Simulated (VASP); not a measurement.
A run of VASP 6.6.1 is set up as follows.

INCAR

```
PREC = Accurate ; ENCUT = 520
EDIFF = 1E-7 ; ISMEAR = 0
SIGMA = 0.1 ; LREAL = False
LASPH = True ; NELM = 80
ALGO = Normal ; ISIF = 2
LWAVE = False ; LCHARG = True
GGA = PE ; LELF = True
LVHAR = True ; NBANDS = 26
```

Contents of KPOINTS:

```
Automatic mesh
0
Gamma
  6 6 6
```

Contents of POSCAR:

```
Mo2Pt
1.0
    4.3450008389      0.0000000000      0.0000000000
   -2.1725004194      3.7628811060      0.0000000000
    0.0000000000      0.0000000000      2.7620759750
Mo Pt
2 1
Direct
    0.3333333333      0.6666666667      0.5000000000
    0.6666666667      0.3333333333      0.5000000000
    0.0000000000      0.0000000000      0.0000000000
```

Potentials or basis: VASP PAW PBE potentials, release 64 (Mo_sv, Pt).

Run with:

```console
$ cat potpaw_PBE.64/Mo_sv/POTCAR potpaw_PBE.64/Pt/POTCAR > POTCAR
$ mpirun -np 1 vasp_std > vasp.out
```

(1) Estimate the band gap on the k mesh.

(2) Predict the pressure.

Results:

(1) zero (bands 19 and 20 overlap by 1.45 eV).

(2) 14.1 GPa.

Caveat: the k points lie up to 0.38 Å⁻¹ apart, too coarse for converged energies and pressures of a metal; spin-orbit coupling is left out, which moves the levels of the heavy elements.

Time and hardware: the PBE single point behind this (3 atoms in its input) took 11 s on one MPI rank of Intel Xeon 6975P-C (Granite Rapids). The host was shared, so the time is rough.
